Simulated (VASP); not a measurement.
# Co (P6/mmm) in VASP: a series of runs

The runs below take Co through single point, with revPBE.

Everything below comes from runs of VASP 6.6.1. Logs are shortened: lines on timing, memory, paths and dates and some standing lists are left out, and cuts for length are marked.

### 1 The cell of the first run

Symmetry: P6/mmm, No. 191, hexagonal system. The conventional cell has a = 3.768 Å, b = 3.768 Å, c = 2.310 Å, α = 90.00°, β = 90.00°, γ = 120.00°. Co (site symmetry 6/mmm) has 14 Co at 2.31 to 2.46 Å within 3.1 Å. Co (site symmetry -6m2) has 11 Co at 2.18 to 2.46 Å within 2.9 Å.

This isn't the form of Co at room conditions, which is hcp.

### 2 Single point, revPBE (9.47 Å³/atom)

INCAR

```
  ALGO = Normal
  EDIFF = 1E-6
  ENCUT = 600
  GGA = RE
  GGA_COMPAT = False
  ISIF = 2
  ISMEAR = -1
  LASPH = True
  LCHARG = False
  LREAL = False
  LWAVE = False
  NBANDS = 20
  NELM = 120
  PREC = Accurate
  SIGMA = 0.1
```

KPOINTS

```
k-points
0
Gamma
  10 10 15
```

POSCAR

```
Co
1.0
    3.7679299414      0.0000000000      0.0000000000
   -1.8839649707      3.2631230489      0.0000000000
    0.0000000000      0.0000000000      2.3103632411
Co
3
Direct
    0.0000000000      0.0000000000      0.0000000000
    0.3333333333      0.6666666667      0.5000000000
    0.6666666667      0.3333333333      0.5000000000
```

Potentials or basis: VASP PAW PBE potentials, release 64 (Co).

The run is started by

```bash
cat potpaw_PBE.64/Co/POTCAR > POTCAR
mpirun -np 1 vasp_std > vasp.out
```

OUTCAR:

```text
EDIFF = 1E-6
   ENCUT = 600
   GGA = RE
   ISIF = 2
   ISMEAR = -1
   LASPH = True
   LREAL = False
   NELM = 120
   PREC = Accurate

 ion  position               nearest neighbor table
   1  0.000  0.000  0.000-   2 2.46   3 2.46   2 2.46   3 2.46   2 2.46   2 2.46   3 2.46   3 2.46
                             3 2.46   3 2.46   2 2.46   2 2.46
   2  0.333  0.667  0.500-   3 2.18   3 2.18   3 2.18   1 2.46   1 2.46   1 2.46   1 2.46   1 2.46
                             1 2.46
   3  0.667  0.333  0.500-   2 2.18   2 2.18   2 2.18   1 2.46   1 2.46   1 2.46   1 2.46   1 2.46
                             1 2.46

  LATTYP: Found a hexagonal cell.
 ALAT       =     3.7679299414
 C/A-ratio  =     0.6131651270

  Lattice vectors:

 A1 = (   3.7679299414,   0.0000000000,   0.0000000000)
 A2 = (  -1.8839649707,   3.2631230489,   0.0000000000)
 A3 = (   0.0000000000,   0.0000000000,   2.3103632411)

Analysis of symmetry for initial positions (statically):
=====================================================================
 Subroutine PRICEL returns:
 Original cell was already a primitive cell.

 Routine SETGRP: Setting up the symmetry group for a
 hexagonal supercell.

 Subroutine GETGRP returns: Found 24 space group operations
 (whereof 24 operations were pure point group operations)
 out of a pool of 24 trial point group operations.

The static configuration has the point symmetry D_6h.

Analysis of symmetry for dynamics (positions and initial velocities):
=====================================================================
 Subroutine PRICEL returns:
 Original cell was already a primitive cell.

 Routine SETGRP: Setting up the symmetry group for a
 hexagonal supercell.

 Subroutine GETGRP returns: Found 24 space group operations
 (whereof 24 operations were pure point group operations)
 out of a pool of 24 trial point group operations.

The dynamic configuration has the point symmetry D_6h.

 Subroutine INISYM returns: Found 24 space group operations
 (whereof 24 operations are pure point group operations),
 and found     1 'primitive' translations

----------------------------------------------------------------------------------------

                                     Primitive cell

  volume of cell :      28.4064

  direct lattice vectors                    reciprocal lattice vectors
     3.767929941  0.000000000  0.000000000     0.265397716  0.153227443  0.000000000
    -1.883964971  3.263123049  0.000000000     0.000000000  0.306454885  0.000000000
     0.000000000  0.000000000  2.310363241     0.000000000  0.000000000  0.432832371

  length of vectors
     3.767929941  3.767929941  2.310363241     0.306454885  0.306454885  0.432832371

  position of ions in fractional coordinates (direct lattice)
     0.000000000  0.000000000  0.000000000
     0.333333333  0.666666667  0.500000000
     0.666666667  0.333333333  0.500000000

  ion indices of the primitive-cell ions
   primitive index   ion index
                 1           1
                 2           2
                 3           3

----------------------------------------------------------------------------------------

 KPOINTS: k-points

Automatic generation of k-mesh.
 Grid dimensions read from file:
 generate k-points for:   10   10   15

 Generating k-lattice:

  Cartesian coordinates                     Fractional coordinates (reciprocal lattice)
     0.026539772  0.015322744  0.000000000     0.100000000  0.000000000  0.000000000
     0.000000000  0.030645489  0.000000000     0.000000000  0.100000000  0.000000000
     0.000000000  0.000000000  0.028855491     0.000000000  0.000000000  0.066666667

  Length of vectors
     0.030645489  0.030645489  0.028855491

  Shift w.r.t. Gamma in fractional coordinates (k-lattice)
     0.000000000  0.000000000  0.000000000

 Subroutine IBZKPT returns following result:
 ===========================================

 Found    112 irreducible k-points:

 Following reciprocal coordinates:
            Coordinates               Weight
  0.000000  0.000000  0.000000      1.000000
  0.100000  0.000000  0.000000      6.000000
  0.200000  0.000000  0.000000      6.000000
  0.300000  0.000000  0.000000      6.000000
  0.400000  0.000000  0.000000      6.000000
  0.500000  0.000000  0.000000      3.000000
[... 16 lines left out ...]
  0.300000  0.100000  0.066667     24.000000
  0.400000  0.100000  0.066667     24.000000
 [... further k-points ...]
   k-points           NKPTS =    112   k-points in BZ     NKDIM =    112   number of bands    NBANDS=     20
   number of dos      NEDOS =    301   number of ions     NIONS =      3
   total plane-waves  NPLWV =  16200
   dimension x,y,z NGX =    30 NGY =   30 NGZ =   18
   dimension x,y,z NGXF=    60 NGYF=   60 NGZF=   36
   ions per type =               3
   NGX,Y,Z   is equivalent  to a cutoff of  13.24, 13.24, 12.95 a.u.
   NGXF,Y,Z  is equivalent  to a cutoff of  26.47, 26.47, 25.90 a.u.
 SYSTEM =  unknown system
   PREC   = accura    normal or accurate (medium, high low for compatibility)
   ISTART =      0    job   : 0-new  1-cont  2-samecut
   ICHARG =      2    charge: 1-file 2-atom 10-const
   ISPIN  =      1    spin polarized calculation?
   LNONCOLLINEAR =      F non collinear calculations
   LSORBIT =      F    spin-orbit coupling
   LASPH  =      T    aspherical Exc in radial PAW
   ENCUT  =  600.0 eV  44.10 Ry    6.64 a.u.   7.53  7.53  4.61*2*pi/ulx,y,z
   NELM   =    120;   NELMIN=  2; NELMDL= -5     # of ELM steps
   EDIFF  = 0.1E-05   stopping-criterion for ELM
   LREAL  =      F    real-space projection
   EDIFFG = 0.1E-04   stopping-criterion for IOM
   NSW    =      0    number of steps for IOM
   IBRION =     -1    ionic relax: 0-MD 1-quasi-New 2-CG
   NFREE  =      0    steps in history (QN), initial steepest desc. (CG)
   ISIF   =      2    stress and relaxation
   ISYM   =      2    0-nonsym 1-usesym 2-fastsym
   POTIM  = 0.5000    time-step for ionic-motion
   TEBEG  =    0.0;   TEEND  =   0.0 temperature during run
   PSTRESS=    0.0 pullay stress
   NELECT =      27.0000    total number of electrons
   NUPDOWN=      -1.0000    fix difference up-down
   EMIN   =  10.00;   EMAX   =-10.00  energy-range for DOS
   EFERMI =   0.00;   METHOD = LEGACY
   ISMEAR =    -1;   SIGMA  =   0.10  broadening in eV -4-tet -1-fermi 0-gaus
   EFERMI_NEDOS =   21; number of points for ismear=-14 and -15
   IALGO  =     38    algorithm
   IMIX   =      4    mixing-type and parameters
     AMIX     =   0.40;   BMIX     =  1.00
     AMIX_MAG =   1.60;   BMIX_MAG =  1.00
  volume/ion in A,a.u.               =       9.47        63.90
  Fermi-wavevector in a.u.,A,eV,Ry     =   1.609622  3.041745 35.251104  2.590883
  Thomas-Fermi vector in A             =   2.705303
   LORBIT       =      0    0 simple, 1 ext, 2 COOP (PROOUT), +10 PAW based schemes
   GGA     = RE    functional components
   LHFCALC =     F    Hartree Fock is set to
   AEXX    =    0.0000 exact exchange contribution
   IVDW    =     0    specifies the selected vdW correction
   LEPSILON=     F    determine dielectric tensor
   LRPA    =     F    only Hartree local field effects (RPA)
 non-spin polarized calculation
  energy-cutoff  :      600.00
  volume of cell :       28.41
 maximum number of plane-waves:       965
   NGX = 15   NGY = 15   NGZ =  9

 number of electron      27.0000032 magnetization

 Free energy of the ion-electron system (eV)
  ---------------------------------------------------
  ext. energy  EPLUGINS =         0.00000000
  ---------------------------------------------------
  free energy    TOTEN  =       -18.48050643 eV

  energy without entropy =      -18.21863536  energy(sigma->0) =      -18.34957089

 E-fermi :  12.4378     XC(G=0): -14.1589

 val. band max:       12.4361655459   @ k =   0.4000   0.1000   0.1333
 cond. band min:      12.4392680953   @ k =   0.4000   0.1000   0.0667
 fundamental gap:      0.0031025494
 Fermi energy:        12.4378187214

 k-point     1 :       0.0000    0.0000    0.0000
  band No.  band energies     occupation
      1       2.7114      2.00000
      2       7.6005      2.00000
      3       9.1073      2.00000
      4       9.1073      2.00000
      5       9.1092      2.00000
      6       9.1092      2.00000
[... 12 lines left out ...]
     19      20.1098      0.00000
     20      20.1098      0.00000

 k-point     2 :       0.1000    0.0000    0.0000
  band No.  band energies     occupation
      1       2.8683      2.00000
      2       7.6230      2.00000
      3       8.6532      2.00000
      4       8.8531      2.00000
      5       9.1667      2.00000
      6       9.5265      2.00000
[... 12 lines left out ...]
     19      21.1362      0.00000
     20      21.8989      0.00000

 k-point     3 :       0.2000    0.0000    0.0000
  band No.  band energies     occupation
      1       3.3288      2.00000
      2       7.5909      2.00000
      3       8.2219      2.00000
      4       8.7500      2.00000
      5       8.8435      2.00000
      6       9.7150      2.00000
[... 12 lines left out ...]
     19      21.1931      0.00000
     20      23.8020      0.00000

 k-point     4 :       0.3000    0.0000    0.0000
  band No.  band energies     occupation
      1       4.0601      2.00000
      2       7.2988      2.00000
      3       7.9003      2.00000
      4       8.5926      2.00000
      5       8.7746      2.00000
      6       9.5908      2.00000
[... 12 lines left out ...]
     19      21.1258      0.00000
     20      25.8047      0.00000

 k-point     5 :       0.4000    0.0000    0.0000
  band No.  band energies     occupation
      1       4.9989      2.00000
      2       6.9054      2.00000
      3       7.2554      2.00000
      4       8.7588      2.00000
      5       8.8760      2.00000
      6       9.3584      2.00000
[... 12 lines left out ...]
     19      21.0855      0.00000
     20      27.8968      0.00000
[... 353 lines left out ...]
      6       9.4640      2.00000
[... 12 lines left out ...]
     19      22.1646      0.00000
     20      22.2242      0.00000

 k-point    22 :       0.2000    0.1000    0.0667
  band No.  band energies     occupation
      1       3.9008      2.00000
      2       7.5271      2.00000
      3       8.0365      2.00000
      4       8.4522      2.00000
      5       9.1371      2.00000
      6       9.6827      2.00000
[... 12 lines left out ...]
     19      21.9485      0.00000
     20      23.8705      0.00000

 k-point    23 :       0.3000    0.1000    0.0667
  band No.  band energies     occupation
      1       4.7234      2.00000
      2       7.1628      2.00000
      3       7.5899      2.00000
      4       8.6574      2.00000
      5       9.0146      2.00000
      6       9.5693      2.00000
[... 12 lines left out ...]
     19      21.7887      0.00000
     20      25.8403      0.00000

 k-point    24 :       0.4000    0.1000    0.0667
  band No.  band energies     occupation
      1       5.6811      2.00000
      2       6.6357      2.00000
      3       7.1335      2.00000
      4       8.9661      2.00000
      5       9.0081      2.00000
      6       9.2948      2.00000
[... 12 lines left out ...]
     19      21.7185      0.00000
     20      28.0081      0.00000

 [... further k-points ...]
[... 5 lines left out ...]
  --------------------------------------------------------------------------------------
  -------------------------------------------------------------------------------------
  Total        6.7356011      6.7356011      6.3799508     -0.0000000      0.0000000     -0.0000000
  in kB      379.9009714    379.9009714    359.8416076     -0.0000000      0.0000000     -0.0000000
  external PRESSURE =     373.2145168 kB  Pullay stress =       0.0000000 kB

 VOLUME and BASIS-vectors are now :
 -----------------------------------------------------------------------------
  energy-cutoff  :      600.00
  volume of cell :       28.41
      direct lattice vectors                 reciprocal lattice vectors
     3.767929941  0.000000000  0.000000000     0.265397716  0.153227443  0.000000000
    -1.883964971  3.263123049  0.000000000     0.000000000  0.306454885  0.000000000
     0.000000000  0.000000000  2.310363241     0.000000000  0.000000000  0.432832371

 POSITION                                       TOTAL-FORCE (eV/Angst)
 -----------------------------------------------------------------------------------
      0.00000      0.00000      0.00000         0.000000      0.000000      0.000000
     -0.00000      2.17542      1.15518        -0.000000      0.000000      0.000000
      1.88396      1.08771      1.15518         0.000000     -0.000000      0.000000
 -----------------------------------------------------------------------------------
    total drift:                               -0.000000      0.000000      0.000000

  FREE ENERGIE OF THE ION-ELECTRON SYSTEM (eV)
  ---------------------------------------------------
  free  energy   TOTEN  =       -18.4805064282 eV

  energy  without entropy=      -18.2186353565  energy(sigma->0) =      -18.34957089
```

Wall time 53 s (1 thread of Intel Xeon (Emerald Rapids), shared host); peak memory 0.19 GiB.

What came out:

```yaml
Free_energy: -18.4805 eV
Pressure: 37.3 GPa
Band_gap_on_the_k_mesh: zero (an odd number of electrons rules out a gap without spin polarisation)
```

Caveat: the cell stands under pressure; the PAW data sets were made with another functional, which shifts forces and pressure a little; the run has no spin polarisation. Spin polarisation is off, so any magnetic state and its effect on volume and gap are missing.

### 3 Single point, revPBE (9.90 Å³/atom)

This run uses another cell than the first one, of 9.90 Å³/atom.

INCAR

```
PREC     = Accurate       # precision mode
ENCUT    = 600            # plane-wave cutoff, eV
EDIFF    = 1E-6           # SCF threshold, eV
ISMEAR   = -1             # smearing method
SIGMA    = 0.1            # smearing width, eV
LREAL    = F              # projectors in reciprocal space
LASPH    = T              # aspherical terms in the spheres
NELM     = 120            # most SCF steps
ALGO     = Normal         # electronic algorithm
ISIF     = 2              # what is computed and relaxed
LWAVE    = F              # write WAVECAR
LCHARG   = T              # write CHGCAR
GGA      = RE             # functional
LELF     = T              # ELF
LVHAR    = T            
NBANDS   = 20             # bands
GGA_COMPAT= F
```

KPOINTS

```
regular mesh
0
Gamma
  10 10 15
```

POSCAR

```
Co
1.0
    3.8241759941      0.0000000000      0.0000000000
   -1.9120879971      3.3118335594      0.0000000000
    0.0000000000      0.0000000000      2.3448513591
Co
3
Direct
    0.0000000000      0.0000000000      0.0000000000
    0.3333333333      0.6666666667      0.5000000000
    0.6666666667      0.3333333333      0.5000000000
```

Potentials or basis: VASP PAW PBE potentials, release 64 (Co).

The run is started by

```bash
cat potpaw_PBE.64/Co/POTCAR > POTCAR
mpirun -np 1 vasp_std > vasp.out
```

Run time: 44 s. Hardware: 1 thread of Intel Xeon (Emerald Rapids), shared host; peak memory 0.2 GiB.

It converged, with:

```yaml
Free_energy: -18.7154 eV
Pressure: 21.7 GPa
Band_gap_on_the_k_mesh: zero (an odd number of electrons rules out a gap without spin polarisation)
```

Stress tensor (GPa, compression positive):
```
22.05  0.00  0.00
 0.00 22.05  0.00
 0.00  0.00 20.94
```

Levels at points of the mesh, in eV from the Fermi level:
```tsv
k point	band 11	band 12	band 13	band 14	band 15	band 16	band 17	band 18
(0.00, 0.00, 0.00)	-1.06	-1.06	-1.02	-1.02	0.49	0.49	7.38	7.38
(0.50, 0.00, 0.00)	-0.90	-0.18	0.06	0.08	0.11	0.23	0.28	0.51
```

Caveat: the cell stands under pressure; the PAW data sets were made with another functional, which shifts forces and pressure a little; the run has no spin polarisation.

(Continued in part 2 of 3.)
